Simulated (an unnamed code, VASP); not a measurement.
# C: VASP beside the unnamed code

The input INCAR:

```
PREC = Accurate ; ENCUT = 520
EDIFF = 1E-7 ; ISMEAR = 0
SIGMA = 0.02 ; LREAL = False
LASPH = True ; NELM = 120
ALGO = Normal ; ISIF = 2
LWAVE = False ; LCHARG = False
GGA = PS ; IBRION = 2
NSW = 60 ; EDIFFG = -0.002
GGA_COMPAT = False ; NELMIN = 4
```

Contents of KPOINTS:

```
regular mesh
0
Gamma
  9 9 6
```

The input POSCAR:

```
C
1.0
    2.5237147988      0.0000000000      0.0000000000
   -1.2618573994      2.1856011277      0.0000000000
    0.0000000000      0.0000000000      4.1356252742
C
4
Direct
    0.3333333333      0.6666666667     -0.0002008248
    0.6666666667      0.3333333333      0.4997991752
    0.3333333333      0.6666666667      0.3742008248
    0.6666666667      0.3333333333      0.8742008248
```

Input for the unnamed code:

```yaml
crystal:
  lattice:
    - [2.5237147988, 0.0, 0.0]
    - [-1.2618573994, 2.1856011277, 0.0]
    - [0.0, 0.0, 4.1356252742]
  atoms:
    - { symbol: C, position: [0.3333333333, 0.6666666667, -0.0002008248] }
    - { symbol: C, position: [0.6666666667, 0.3333333333, 0.4997991752] }
    - { symbol: C, position: [0.3333333333, 0.6666666667, 0.3742008248] }
    - { symbol: C, position: [0.6666666667, 0.3333333333, 0.8742008248] }
basis:
  ecutwfc: 420
kpoints:
  mp_grid: { grid: [9, 9, 6] }
hamiltonian:
  xc: pbesol
  pseudopotentials: { kind: paw, paw: { folder: soft_1 } }
scf:
  occupations: { method: gaussian, width: 0.02 }
output:
  forces: true
  stress: true
  eigenvalues: true
  write_density: true
  write_potential: true
  elf: true
  volumetric_format: npy
relax:
  adjacent_minimum: "off"
  f_tol: 0.002
  max_steps: 40
```

Change from the starting cell: strained cell.

Alike in both runs: task relaxation of the atoms; functional PBEsol; k mesh 9 × 9 × 6; occupations gaussian, width 0.02 eV; no spin polarisation.

|  | VASP | unnamed code |
| --- | --- | --- |
| version | VASP 6.6.1 | unnamed code |
| potentials or method | VASP PAW PBE potentials, release 64 (C) | scalar-relativistic, plane waves, PAW |
| plane-wave cutoff (eV) | 520 | 420 |
| valence electrons in the cell | 16 | 16 |

The unnamed code gave:

| Quantity | Value |
| --- | --- |
| gap on the k mesh at the Fermi level, each at its own relaxed structure (eV) | 3.14 |

Problem. What did VASP give for the same quantities?

Solution. gap on the k mesh at the Fermi level, each at its own relaxed structure (eV): 3.13.

VASP's potentials were made for PBE, not for PBEsol, and the unnamed code warns of the same on its side. The unnamed code's warnings: stress scf threshold loose.

How long it took:

- unnamed code: 0.68 s of wall time on 8 threads of an Arm Neoverse V1, started by `dft run input.yaml --threads 8 --pin off --max-ram 22528MiB --backend cpu --events-out ev --progress --plain --runs-dir out`.

Each run was timed once on a host shared with other jobs, which can slow it. The unnamed code's time covers its whole relaxation, of 3 steps. The unnamed code was a development build. These times show the scale of the cost.
